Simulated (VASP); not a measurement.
# As2Se (I4_1/amd) in VASP: a series of runs

Aim: see how the results for As2Se move with the level of theory and the settings. Levels: PBE+D4, PBE. Tasks: relaxation of cell and atoms, single point.

Program: VASP 6.6.1. These are calculated values, not measurements. Logs are shortened: lines on timing, memory, paths and dates and some standing lists are left out, and cuts for length are marked.

### 1 The cell of the first run

It takes space group I4_1/amd (No. 141, tetragonal). Conventional cell: a = 7.059 Å, b = 7.059 Å, c = 5.307 Å, α = 90.00°, β = 90.00°, γ = 90.00°. Within 3.6 Å of As (site symmetry 2/m) lie 2 Se at 2.66 Å and 6 As at 2.83 to 3.53 Å. Se (site symmetry -4m2) has 4 As at 2.66 Å within 3.5 Å.

### 2 Relaxation of cell and atoms, PBE+D4

Input file INCAR:

```
SYSTEM = As2Se
PREC = Accurate
ENCUT = 600
EDIFF = 1E-6
ISMEAR = 0
SIGMA = 0.1
LREAL = .FALSE.
LASPH = .TRUE.
NELM = 100
ALGO = Normal
ISIF = 3
LWAVE = .FALSE.
LCHARG = .FALSE.
GGA = PE
IVDW = 13
IBRION = 2
NSW = 80
EDIFFG = -0.01
```

Input file KPOINTS:

```
Automatic mesh
0
G
  8 8 8
  0 0 0
```

Input file POSCAR:

```
As2Se
1.0
   -3.5294180000      3.5294180000      2.6535710000
    3.5294180000     -3.5294180000      2.6535710000
    3.5294180000      3.5294180000     -2.6535710000
As Se
4 2
Direct
    0.8750000000      0.1250000000      0.7500000000
    0.3750000000      0.1250000000      0.2500000000
    0.8750000000      0.6250000000      0.7500000000
    0.8750000000      0.1250000000      0.2500000000
    0.5000000000      0.5000000000      0.0000000000
    0.2500000000      0.7500000000      0.5000000000
```

Potentials or basis: VASP PAW PBE potentials, release 64 (As, Se).

The run is started by

```sh
$ cat potpaw_PBE.64/As/POTCAR potpaw_PBE.64/Se/POTCAR > POTCAR
$ mpirun -np 1 vasp_std > vasp.out
```

OUTCAR:

```text
SYSTEM = As2Se
   PREC = Accurate
   ENCUT = 600
   EDIFF = 1E-6
   ISMEAR = 0
   LREAL = .FALSE.
   LASPH = .TRUE.
   NELM = 100
   ISIF = 3
   GGA = PE
   IVDW = 13
   IBRION = 2
   NSW = 80
   EDIFFG = -0.01

 ion  position               nearest neighbor table
   1  0.875  0.125  0.750-   5 2.66   6 2.66   4 2.83   4 2.83   3 2.83   3 2.83
   2  0.375  0.125  0.250-   5 2.66   6 2.66   3 2.83   4 2.83   4 2.83   3 2.83
   3  0.875  0.625  0.750-   5 2.66   6 2.66   1 2.83   2 2.83   1 2.83   2 2.83
   4  0.875  0.125  0.250-   6 2.66   5 2.66   2 2.83   1 2.83   1 2.83   2 2.83
   5  0.500  0.500  0.000-   4 2.66   2 2.66   3 2.66   1 2.66
   6  0.250  0.750  0.500-   1 2.66   2 2.66   3 2.66   4 2.66

  LATTYP: Found a body centered tetragonal cell.
 ALAT       =     7.0588360000
 C/A-ratio  =     0.7518437884

  Lattice vectors:

 A1 = (  -3.5294180000,   3.5294180000,   2.6535710000)
 A2 = (   3.5294180000,  -3.5294180000,   2.6535710000)
 A3 = (   3.5294180000,   3.5294180000,  -2.6535710000)

Analysis of symmetry for initial positions (statically):
=====================================================================
 Subroutine PRICEL returns:
 Original cell was already a primitive cell.

 Routine SETGRP: Setting up the symmetry group for a
 body centered tetragonal supercell.

 Subroutine GETGRP returns: Found 16 space group operations
 (whereof  8 operations were pure point group operations)
 out of a pool of 16 trial point group operations.

The static configuration has the point symmetry D_2d.
 The point group associated with its full space group is D_4h.

Analysis of symmetry for dynamics (positions and initial velocities):
=====================================================================
 Subroutine PRICEL returns:
 Original cell was already a primitive cell.

 Routine SETGRP: Setting up the symmetry group for a
 body centered tetragonal supercell.

 Subroutine GETGRP returns: Found 16 space group operations
 (whereof  8 operations were pure point group operations)
 out of a pool of 16 trial point group operations.

The dynamic configuration has the point symmetry D_2d.
 The point group associated with its full space group is D_4h.

 Subroutine INISYM returns: Found 16 space group operations
 (whereof  8 operations are pure point group operations),
 and found     1 'primitive' translations

----------------------------------------------------------------------------------------

                                     Primitive cell

  volume of cell :     132.2199

  direct lattice vectors                    reciprocal lattice vectors
    -3.529418000  3.529418000  2.653571000     0.000000000  0.141666416  0.188425333
     3.529418000 -3.529418000  2.653571000     0.141666416  0.000000000  0.188425333
     3.529418000  3.529418000 -2.653571000     0.141666416  0.141666416  0.000000000

  length of vectors
     5.652877311  5.652877311  5.652877311     0.235740280  0.235740280  0.200346567

  position of ions in fractional coordinates (direct lattice)
     0.875000000  0.125000000  0.750000000
     0.375000000  0.125000000  0.250000000
     0.875000000  0.625000000  0.750000000
     0.875000000  0.125000000  0.250000000
     0.500000000  0.500000000  0.000000000
     0.250000000  0.750000000  0.500000000

  ion indices of the primitive-cell ions
   primitive index   ion index
                 1           1
                 2           2
                 3           3
                 4           4
                 5           5
                 6           6

----------------------------------------------------------------------------------------

 KPOINTS: Automatic mesh

Automatic generation of k-mesh.
 Grid dimensions read from file:
 generate k-points for:    8    8    8

 Generating k-lattice:

  Cartesian coordinates                     Fractional coordinates (reciprocal lattice)
     0.000000000  0.017708302  0.023553167     0.125000000 -0.000000000  0.000000000
     0.017708302  0.000000000  0.023553167    -0.000000000  0.125000000  0.000000000
     0.017708302  0.017708302  0.000000000     0.000000000  0.000000000  0.125000000

  Length of vectors
     0.029467535  0.029467535  0.025043321

  Shift w.r.t. Gamma in fractional coordinates (k-lattice)
     0.000000000  0.000000000  0.000000000

 Subroutine IBZKPT returns following result:
 ===========================================

 Found     59 irreducible k-points:

 Following reciprocal coordinates:
            Coordinates               Weight
  0.000000  0.000000  0.000000      1.000000
  0.125000 -0.000000  0.000000      8.000000
  0.250000 -0.000000  0.000000      8.000000
  0.375000  0.000000  0.000000      8.000000
  0.500000 -0.000000  0.000000      4.000000
  0.125000  0.125000  0.000000      8.000000
[... 16 lines left out ...]
  0.250000  0.125000  0.125000     16.000000
  0.375000  0.125000  0.125000      8.000000
 [... further k-points ...]
   k-points           NKPTS =     59   k-points in BZ     NKDIM =     59   number of bands    NBANDS=     20
   number of dos      NEDOS =    301   number of ions     NIONS =      6
   total plane-waves  NPLWV = 110592
   dimension x,y,z NGX =    48 NGY =   48 NGZ =   48
   dimension x,y,z NGXF=    96 NGYF=   96 NGZF=   96
   ions per type =               4   2
   NGX,Y,Z   is equivalent  to a cutoff of  14.12, 14.12, 14.12 a.u.
   NGXF,Y,Z  is equivalent  to a cutoff of  28.23, 28.23, 28.23 a.u.
 SYSTEM =  As2Se
   PREC   = accura    normal or accurate (medium, high low for compatibility)
   ISTART =      0    job   : 0-new  1-cont  2-samecut
   ICHARG =      2    charge: 1-file 2-atom 10-const
   ISPIN  =      1    spin polarized calculation?
   LNONCOLLINEAR =      F non collinear calculations
   LSORBIT =      F    spin-orbit coupling
   LASPH  =      T    aspherical Exc in radial PAW
   ENCUT  =  600.0 eV  44.10 Ry    6.64 a.u.  11.29 11.29 11.29*2*pi/ulx,y,z
   NELM   =    100;   NELMIN=  2; NELMDL= -5     # of ELM steps
   EDIFF  = 0.1E-05   stopping-criterion for ELM
   LREAL  =      F    real-space projection
   EDIFFG = -.1E-01   stopping-criterion for IOM
   NSW    =     80    number of steps for IOM
   IBRION =      2    ionic relax: 0-MD 1-quasi-New 2-CG
   NFREE  =      1    steps in history (QN), initial steepest desc. (CG)
   ISIF   =      3    stress and relaxation
   ISYM   =      2    0-nonsym 1-usesym 2-fastsym
   POTIM  = 0.5000    time-step for ionic-motion
   TEBEG  =    0.0;   TEEND  =   0.0 temperature during run
   PSTRESS=    0.0 pullay stress
   NELECT =      32.0000    total number of electrons
   NUPDOWN=      -1.0000    fix difference up-down
   EMIN   =  10.00;   EMAX   =-10.00  energy-range for DOS
   EFERMI =   0.00;   METHOD = LEGACY
   ISMEAR =     0;   SIGMA  =   0.10  broadening in eV -4-tet -1-fermi 0-gaus
   EFERMI_NEDOS =   21; number of points for ismear=-14 and -15
   IALGO  =     38    algorithm
   IMIX   =      4    mixing-type and parameters
     AMIX     =   0.40;   BMIX     =  1.00
     AMIX_MAG =   1.60;   BMIX_MAG =  1.00
  volume/ion in A,a.u.               =      22.04       148.71
  Fermi-wavevector in a.u.,A,eV,Ry     =   1.020217  1.927930 14.161523  1.040843
  Thomas-Fermi vector in A             =   2.153774
   LORBIT       =      0    0 simple, 1 ext, 2 COOP (PROOUT), +10 PAW based schemes
   GGA     = PE    functional components
   LHFCALC =     F    Hartree Fock is set to
   AEXX    =    0.0000 exact exchange contribution
   IVDW    =    13    specifies the selected vdW correction
   LEPSILON=     F    determine dielectric tensor
   LRPA    =     F    only Hartree local field effects (RPA)
 conjugate gradient relaxation of ions
 non-spin polarized calculation
 Gauss-broadening in eV      SIGMA  =   0.10
  energy-cutoff  :      600.00
  volume of cell :      132.22
 maximum number of plane-waves:      4431
 NGX is ok and might be reduce to    48

--------------------------------------- Ionic step        1  -------------------------------------------

 number of electron      31.9999999 magnetization

 Free energy of the ion-electron system (eV)
  ---------------------------------------------------
  ext. energy  EPLUGINS =         0.00000000
  ---------------------------------------------------
  free energy    TOTEN  =       -25.23302722 eV

  energy without entropy =      -25.22085870  energy(sigma->0) =      -25.22694296

 E-fermi :   4.7653     XC(G=0):  -9.9377

 val. band max:        4.7377918308   @ k =   0.5000  -0.0000   0.0000
 cond. band min:       4.7703286542   @ k =  -0.2500   0.5000   0.2500
 fundamental gap:      0.0325368234
 Fermi energy:         4.7653445190

 k-point     1 :       0.0000    0.0000    0.0000
  band No.  band energies     occupation
      1     -10.2957      2.00000
      2      -8.1539      2.00000
      3      -5.6488      2.00000
      4      -5.6168      2.00000
      5      -5.6168      2.00000
      6      -3.9473      2.00000
[... 12 lines left out ...]
     19       7.7706      0.00000
[... 513 lines left out ...]
      4      -6.8829      2.00000
      5      -4.9022      2.00000
      6      -3.4251      2.00000
[... 12 lines left out ...]
     19       6.6423      0.00000
     20       7.2381      0.00000

 [... further k-points ...]

------------------------ aborting loop because EDIFF is reached ----------------------------------------

  DFT-D4 for vdW energy calculation

  Edisp (eV):   -2.62335

  FORCE on cell =-STRESS in cart. coord.  units (eV):
  Direction    XX          YY          ZZ          XY          YZ          ZX
  --------------------------------------------------------------------------------------
  -------------------------------------------------------------------------------------
  Total      -2.34860    -2.34860    -2.81372     0.00000     0.00000     0.00000
  in kB     -28.45922   -28.45922   -34.09535     0.00000     0.00000     0.00000
  external pressure =      -30.34 kB  Pullay stress =        0.00 kB
[... 201 lines left out ...]
  energy  without entropy=      -27.8988635824  energy(sigma->0) =      -27.90446919

--------------------------------------- Ionic step        6  -------------------------------------------

 number of electron      32.0000000 magnetization

 Free energy of the ion-electron system (eV)
  ---------------------------------------------------
  ext. energy  EPLUGINS =         0.00000000
  ---------------------------------------------------
  free energy    TOTEN  =       -25.17931137 eV

  energy without entropy =      -25.16801445  energy(sigma->0) =      -25.17366291

 E-fermi :   5.2493     XC(G=0): -10.1261

 val. band max:        5.2489191911   @ k =   0.5000   0.1250   0.0000
 cond. band min:       5.2542526494   @ k =   0.5000   0.5000   0.1250
 fundamental gap:      0.0053334584
 Fermi energy:         5.2493276531

 k-point     1 :       0.0000    0.0000    0.0000
  band No.  band energies     occupation
      1     -10.1803      2.00000
      2      -7.8478      2.00000
      3      -5.2553      2.00000
      4      -5.2553      2.00000
      5      -5.2423      2.00000
      6      -3.5253      2.00000
[... 12 lines left out ...]
     19       8.3651      0.00000
[... 513 lines left out ...]
      4      -6.6408      2.00000
      5      -4.5058      2.00000
      6      -2.9149      2.00000
[... 12 lines left out ...]
     19       7.2216      0.00000
     20       7.7680      0.00000

 [... further k-points ...]

------------------------ aborting loop because EDIFF is reached ----------------------------------------

  DFT-D4 for vdW energy calculation

  Edisp (eV):   -2.73123

  FORCE on cell =-STRESS in cart. coord.  units (eV):
  Direction    XX          YY          ZZ          XY          YZ          ZX
  --------------------------------------------------------------------------------------
  -------------------------------------------------------------------------------------
  Total      -0.05242    -0.05242    -0.02659     0.00000     0.00000     0.00000
  in kB      -0.66264    -0.66264    -0.33618     0.00000     0.00000     0.00000
  external pressure =       -0.55 kB  Pullay stress =        0.00 kB
[... 21 lines left out ...]
  FREE ENERGIE OF THE ION-ELECTRON SYSTEM (eV)
  ---------------------------------------------------
  free  energy   TOTEN  =       -27.9105391822 eV

  energy  without entropy=      -27.8992422596  energy(sigma->0) =      -27.90489072

 reached required accuracy - stopping structural energy minimisation
```

Run time: 5.6 min. Hardware: 1 thread of Intel Xeon 6975P-C (Granite Rapids), shared host; peak memory 0.45 GiB.

What came out:

```yaml
Free_energy: -27.9105 eV
Relaxed_volume: 21.12 Å³/atom
Relaxed_cell: a = 5.570 Å, b = 5.570 Å, c = 5.570 Å, α = 102.84°, β = 102.84°, γ = 123.75°
Space_group_after_relaxing_to_0.1_Å: I4_1/amd (No. 141)
Energy_gained_by_relaxing: 9.0 meV/atom
Ionic_steps: 6
Pressure_after_relaxing: -0.1 GPa
Band_gap_on_the_k_mesh: zero (bands 16 and 17 overlap by 0.40 eV)
Dispersion_energy_per_atom: -0.455 eV
```

Step by step:
```tsv
step	energy change (eV)	largest force (eV/Å)	pressure (GPa)	volume (Å³)
1	0.0000	0.0000	-3.03	132.22
2	-0.0396	0.0000	1.66	124.39
3	-0.0527	0.0000	-0.02	126.90
4	-0.0527	0.0000	-0.08	127.01
5	-0.0537	0.0000	-0.07	126.89
6	-0.0542	0.0000	-0.06	126.75
```

Final structure:
```cif
data_structure
_symmetry_space_group_name_H-M 'P 1'
_symmetry_Int_Tables_number 1
_cell_length_a 5.5705
_cell_length_b 5.5705
_cell_length_c 5.5705
_cell_angle_alpha 102.837
_cell_angle_beta 102.837
_cell_angle_gamma 123.755
_cell_volume 126.75
loop_
_atom_site_label
_atom_site_type_symbol
_atom_site_fract_x
_atom_site_fract_y
_atom_site_fract_z
_atom_site_occupancy
As1 As 0.87500 0.12500 0.75000 1
As2 As 0.37500 0.12500 0.25000 1
As3 As 0.87500 0.62500 0.75000 1
As4 As 0.87500 0.12500 0.25000 1
Se1 Se 0.50000 0.50000 0.00000 1
Se2 Se 0.25000 0.75000 0.50000 1
```

### 3 Single point, PBE

Input file INCAR:

```
SYSTEM = As2Se
PREC = Accurate
ENCUT = 520
EDIFF = 1E-6
ISMEAR = 0
SIGMA = 0.1
LREAL = .FALSE.
LASPH = .TRUE.
NELM = 60
ALGO = Normal
ISIF = 2
LWAVE = .FALSE.
LCHARG = .TRUE.
GGA = PE
LELF = .TRUE.
LVHAR = .TRUE.
NBANDS = 25
```

KPOINTS is that of step 2.

POSCAR is that of step 2.

Potentials or basis: VASP PAW PBE potentials, release 64 (As, Se).

The run is started by

```sh
$ cat potpaw_PBE.64/As/POTCAR potpaw_PBE.64/Se/POTCAR > POTCAR
$ mpirun -np 1 vasp_std > vasp.out
```

Wall time 91 s (1 thread of Intel Xeon 6975P-C (Granite Rapids), shared host); peak memory 0.35 GiB.

It converged, with:

```yaml
Free_energy: -25.2329 eV
Pressure: 0.0 GPa
Band_gap_on_the_k_mesh: zero (bands 16 and 17 overlap by 0.39 eV)
```

Stress tensor (GPa, compression positive):
```
 0.20  0.00  0.00
 0.00  0.20  0.00
 0.00  0.00 -0.38
```

Levels at points of the mesh, in eV from the Fermi level:
```csv
k point,band 12,band 13,band 14,band 15,band 16,band 17,band 18,band 19,band 20,band 21
"(0.00, 0.00, 0.00)",-2.85,-2.85,-2.66,-2.66,-1.04,2.31,3.01,3.01,3.51,3.94
"(0.50, 0.00, 0.00)",-2.46,-1.75,-1.42,-0.47,-0.03,0.19,0.47,1.47,2.58,2.98
"(0.50, 0.50, 0.00)",-2.24,-1.34,-1.34,-1.14,-1.14,-0.04,-0.04,1.86,1.86,3.77
"(0.50, 0.50, 0.50)",-2.44,-0.67,-0.67,-0.31,-0.31,0.29,0.29,0.44,0.44,2.60
```

(Part 1 of 2 ends here.)

The gap in the log of VASP goes by the Fermi energy; the results here count the filled bands.